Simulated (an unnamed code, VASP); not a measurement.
Two plane-wave programs on SnO

The input POSCAR:

```
SnO
1.0
    3.9063657035      0.0000000000      0.0000000000
    0.0000000000      3.9063657035      0.0000000000
    0.0000000000      0.0000000000      4.9011388447
Sn O
2 2
Direct
    0.0000000000      0.5000000000      0.2276951277
    0.5000000000      0.0000000000      0.7723048723
    0.5000000000      0.5000000000      0.0000000000
    0.0000000000      0.0000000000      0.0000000000
```

INCAR.step1

```
SYSTEM = SnO
PREC = Accurate ; ENCUT = 660
ISMEAR = -1 ; SIGMA = 0.02
LREAL = .False. ; LASPH = .True.
NELM = 200 ; MAGMOM = 0 0 0 0 0 0 0 0 0 0 0 0
LSORBIT = .True. ; GGA_COMPAT = .False.
NBANDS = 54 ; GGA = PE
ALGO = Normal ; EDIFF = 1E-5
LWAVE = .True. ; LCHARG = .False.
KPAR = 4
```

File INCAR.step2:

```
SYSTEM = SnO
PREC = Accurate ; ENCUT = 660
EDIFF = 1E-6 ; ISMEAR = -1
SIGMA = 0.02 ; LREAL = .False.
LASPH = .True. ; NELM = 200
ALGO = Normal ; ISIF = 2
LWAVE = .False. ; LCHARG = .True.
MAGMOM = 0 0 0 0 0 0 0 0 0 0 0 0 ; LORBIT = 11
LSORBIT = .True. ; GGA_COMPAT = .False.
LORBMOM = .True. ; METAGGA = R2SCAN
LMIXTAU = .True. ; LVHAR = .True.
NBANDS = 54 ; ISTART = 1
KPAR = 4
```

Contents of KPOINTS:

```
Automatic mesh
0
Gamma
  6 6 6
  0 0 0
```

Input for the unnamed code:

```yaml
crystal:
  lattice:
    - [3.9063657035, 0.0, 0.0]
    - [0.0, 3.9063657035, 0.0]
    - [0.0, 0.0, 4.9011388447]
  atoms:
    - { symbol: Sn, position: [0.0, 0.5, 0.2276951277] }
    - { symbol: Sn, position: [0.5, 0.0, 0.7723048723] }
    - { symbol: O, position: [0.5, 0.5, 0.0] }
    - { symbol: O, position: [0.0, 0.0, 0.0] }
kpoints:
  mp_grid: { grid: [6, 6, 6] }
  band_path:
    path:
      - [0.0, 0.0, 0.0]
      - [0.0, 0.5, 0.0]
      - [0.5, 0.5, 0.0]
      - [0.0, 0.0, 0.5]
      - [0.0, 0.5, 0.5]
      - [0.5, 0.5, 0.5]
      - [-0.098958, -0.09375, 0.0]
    npoints: 1
hamiltonian:
  xc: r2scan
scf:
  occupations: { method: fermi_dirac, width: 0.02 }
  n_extra_bands: 10
magnetization:
  noncollinear: true
  spin_orbit: true
output:
  forces: true
  stress: true
  eigenvalues: true
  write_density: true
  write_potential: true
  elf: true
  volumetric_format: npy
```

Change from the starting cell: hydrostatic strain +3.0%.

Alike in both runs: task single point; functional r2SCAN; k mesh 6 × 6 × 6; occupations fermi-dirac, width 0.02 eV; non-collinear spin, spin-orbit coupling.

|  | VASP | unnamed code |
| --- | --- | --- |
| version | VASP 6.6.1 | unnamed code |
| potentials or method | VASP PAW PBE potentials, release 64 (Sn_d, O) | plane waves, PAW |
| plane-wave cutoff (eV) | 660 | 500 |
| valence electrons in the cell | 40 | 40 |

```csv
,VASP,unnamed code,unnamed code less VASP
pressure (GPa),-2.7,-3.1,-0.45
"traceless stress, the component that is largest in VASP (GPa)",2.63,2.72,+0.088
rms of the force components (eV/Å),0.047,0.005,-0.0418
```

VASP's potentials were made for PBE, not for r2SCAN. Atom by atom the forces differ by 0.052 eV/Å (rms over components). With one functional, cell and mesh, what is left measures potentials, basis and numerics.

Cost of the runs:

|  | unnamed code | VASP |
| --- | --- | --- |
| wall time | 8.6 s | not given |
| run on | 2 threads | 4 cores (one MPI rank each) |
| processor | AMD EPYC 7R13 (Zen 3) | Intel Xeon Platinum 8488C (Sapphire Rapids) |
| GPUs | 1 NVIDIA H100 GPU | none |
| launch command | not recorded | `mpirun -np 4 vasp_ncl > vasp.out` |

Each time is that of a single run on a host shared with other jobs, which can slow it. A run may also have computed things that aren't shown. The unnamed code was a development build.
